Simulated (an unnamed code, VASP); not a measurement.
# HfS2: VASP beside the unnamed code

```
S Hf
1.0
     3.59226    0.00000    0.00000
     0.00000    8.60649    0.00000
     0.00000    0.00000   27.51160
S Hf
12 6
Direct
  0.00000 0.29059 0.27261
  0.50000 0.97073 0.32276
  0.50000 0.55191 0.35074
  0.00000 0.23205 0.40089
  0.00000 0.81323 0.42887
  0.50000 0.49337 0.47901
  0.50000 0.07455 0.50700
  0.00000 0.75469 0.55714
  0.00000 0.33588 0.58512
  0.50000 0.01601 0.63527
  0.50000 0.59720 0.66325
  0.00000 0.27733 0.71340
  0.50000 0.26132 0.33675
  0.00000 0.52264 0.41488
  0.50000 0.78396 0.49300
  0.00000 0.04528 0.57113
  0.50000 0.30660 0.64926
  0.00000 0.56792 0.72739
```

Alike in both runs: task single point; functional PBEsol; k mesh 7 × 3 × 1; occupations gaussian, width 0.05 eV; no spin polarisation.

|  | VASP | unnamed code |
| --- | --- | --- |
| version | VASP 6.6.1 | unnamed code |
| potentials or method | VASP PAW PBE potentials, release 64 (S, Hf_pv) | scalar-relativistic, plane waves, PAW |
| plane-wave cutoff (eV) | 450 | 420 |
| valence electrons in the cell | 132 | 228 |

```tsv
	VASP	unnamed code	unnamed code less VASP
gap on the k mesh at the Fermi level (eV)	none	none	-
rms of the force components (eV/Å)	0.520	0.513	-0.0063
```

VASP's potentials were made for PBE, not for PBEsol. A gap of «none» marks a metal or a gap that the smearing closes. The functional is the same, so the differences come from potentials, cutoffs and numerics. VASP's potentials hold 132 valence electrons a cell and the unnamed code's 228, so a difference there can come from the potentials and not from the codes. The unnamed code's warnings: xc potential rough in thin density.

Neither program's run includes spin-orbit coupling.

Cost of the runs:

- unnamed code: 81 s of wall time on 2 threads of an Intel Xeon at 2.7 GHz, started by `dft run input.yaml --threads 2 --pin off --max-ram 5120MiB --backend cpu --events-out ev --progress --plain --runs-dir out`.

Each run was timed once on a host shared with other jobs, which can slow it. A run may also have computed things that aren't shown. The unnamed code was a development build. These times show the scale of the cost.
